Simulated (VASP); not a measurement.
Runs of VASP 6.6.1 on RbVF3. Symmetry: Pm-3m, No. 221, cubic system. The conventional cell has a = 4.182 Å, b = 4.182 Å, c = 4.182 Å, α = 90.00°, β = 90.00°, γ = 90.00°. Within 3.9 Å of Rb (site symmetry m-3m) lie 12 F at 2.96 Å and 8 V at 3.62 Å. V (site symmetry m-3m) has 6 F at 2.09 Å within 2.8 Å. Within 2.8 Å of F (site symmetry 4/mmm) lie 2 V at 2.09 Å. 

```csv
spin,fixed moment (μB),k mesh,smearing,gap on the mesh (eV),pressure (GPa),moment (μB)
"collinear, ferromagnetic start",0.75,8 × 8 × 8,gaussian 0.02 eV,-,-5.2,0.75
"collinear, ferromagnetic start",1.12,8 × 8 × 8,gaussian 0.02 eV,-,-5.0,1.12
"collinear, ferromagnetic start",-,4 × 4 × 4,gaussian 0.1 eV,0.56,-1.5,3.00
"collinear, ferromagnetic start",-,8 × 8 × 8,gaussian 0.02 eV,0.56,-1.5,3.00
"collinear, zero start",0.0,8 × 8 × 8,gaussian 0.02 eV,-,-5.4,0.00
off,-,8 × 8 × 8,gaussian 0.02 eV,(a),-5.4,-
"collinear, ferromagnetic start",1.5,8 × 8 × 8,gaussian 0.02 eV,-,-4.6,1.50
```

Alike in all rows: task single point; level PBEsol; potentials or basis VASP PAW PBE potentials, release 64 (Rb_sv, V_sv, F); cell as given; cutoff (eV) 520.

Fill in the values left out.

(a) none.

Caveats: the PAW data sets were made with another functional, which shifts forces and pressure a little; the cell stands under tension (at least some runs); the total moment is fixed, so each spin has its own Fermi level and the state may be an excited one (at least some runs); the total moment is fixed, so each spin has its own Fermi level (at least some runs); an odd number of electrons without spin polarisation forces a metal (at least some runs); a magnetic or distorted state may lie lower (at least some runs); semilocal functionals often make such compounds metallic where correlation or magnetic order opens a gap, which also shifts bond lengths (at least some runs).

A k mesh can miss the band edges, and the runs leave out spin-orbit coupling on Rb.

Time and hardware: 7 timed runs behind this (PBEsol single point; inputs of 5 atoms) took 53 s to 2.8 min of wall time each (median 64 s), on one MPI rank of Intel Xeon 8481C. Launch command: `mpirun -np 1 vasp_std > vasp.out`. The hosts were shared with other jobs, which can slow a run.
